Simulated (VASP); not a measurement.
Input of a VASP 6.6.1 run:

The input INCAR:

```
SYSTEM = Na2CoHgF6
PREC = Accurate
ENCUT = 520
EDIFF = 1E-6
ISMEAR = 0
SIGMA = 0.1
LREAL = .FALSE.
LASPH = .TRUE.
NELM = 60
ALGO = Normal
ISIF = 2
LWAVE = .FALSE.
LCHARG = .FALSE.
GGA = PS
NBANDS = 50
```

Contents of KPOINTS:

```
Automatic mesh
0
G
  8 8 8
  0 0 0
```

POSCAR

```
Na2CoHgF6
1.0
    0.0000000000      4.2740705901      4.2740705901
    4.2740705901      0.0000000000      4.2740705901
    4.2740705901      4.2740705901      0.0000000000
Na Co Hg F
2 1 1 6
Direct
    0.2500000000      0.2500000000      0.2500000000
    0.7500000000      0.7500000000      0.7500000000
    0.0000000000      0.0000000000      0.0000000000
    0.5000000000      0.5000000000      0.5000000000
    0.2007156800      0.2007156800      0.7992843200
    0.2007156800      0.7992843200      0.7992843200
    0.7992843200      0.7992843200      0.2007156800
    0.2007156800      0.7992843200      0.2007156800
    0.7992843200      0.2007156800      0.7992843200
    0.7992843200      0.2007156800      0.2007156800
```

Potentials or basis: VASP PAW PBE potentials, release 64 (Na_pv, Co, Hg, F).

Launch:

```console
$ cat potpaw_PBE.64/Na_pv/POTCAR potpaw_PBE.64/Co/POTCAR potpaw_PBE.64/Hg/POTCAR potpaw_PBE.64/F/POTCAR > POTCAR
$ mpirun -np 1 vasp_std > vasp.out
```

**Question.** What does it give for the largest force?

**Answer.** 2.902 eV/Å.

**Question.** Predict the pressure.

**Answer.** 8.2 GPa.

Forces in eV/Å, atoms in the order of the input:
```
Na   0.000  0.000  0.000
Na   0.000  0.000  0.000
Co   0.000  0.000  0.000
Hg   0.000  0.000  0.000
F    0.000  0.000  2.902
F   -2.902  0.000  0.000
F    0.000  0.000 -2.902
F    0.000  2.902  0.000
F    0.000 -2.902  0.000
F    2.902  0.000  0.000
```

Caveat: the cell differs from its parent crystal (strained); the PAW data sets were made with another functional, which shifts forces and pressure a little; spin-orbit coupling is left out, which moves the levels of the heavy elements; an odd number of electrons without spin polarisation forces a metal; a magnetic or distorted state may lie lower; the run has no spin polarisation; semilocal functionals often make such compounds metallic where correlation or magnetic order opens a gap, which also shifts bond lengths. Spin polarisation is off, so any magnetic state and its effect on volume and gap are missing.

Cost: the PBEsol single point behind this (10 atoms in its input) needed 3.5 min (wall time) on one MPI rank of Intel Xeon Platinum 8488C (Sapphire Rapids). The host was shared, so the time is rough.
